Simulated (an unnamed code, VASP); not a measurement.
P: VASP beside the unnamed code

```
P
1.0
     0.00000    2.78036    2.78036
     2.78036    0.00000    2.78036
     2.78036    2.78036    0.00000
P
2
Direct
  0.50000 0.50000 0.50000
  0.75000 0.75000 0.75000
```

Alike in both runs: functional PBE; k mesh 6 × 6 × 6; occupations gaussian, width 0.1 eV; no spin polarisation.

The unnamed code relaxed the structure, and its values are those at the end. VASP's run is a single point on that final structure, the one shown.

```csv
,VASP,unnamed code
version,VASP 6.6.1,unnamed code
potentials or method,"VASP PAW PBE potentials, release 64 (P)","scalar-relativistic, plane waves, PAW"
plane-wave cutoff (eV),520,420
valence electrons in the cell,10,10
```

The unnamed code gave:

```
gap on the k mesh at the Fermi level (eV) : none
pressure (GPa)                            : 0.0
```

Problem. Estimate VASP's values.

Solution. gap on the k mesh at the Fermi level (eV): none; pressure (GPa): -0.1.

A gap of «none» marks a metal or a gap that the smearing closes.
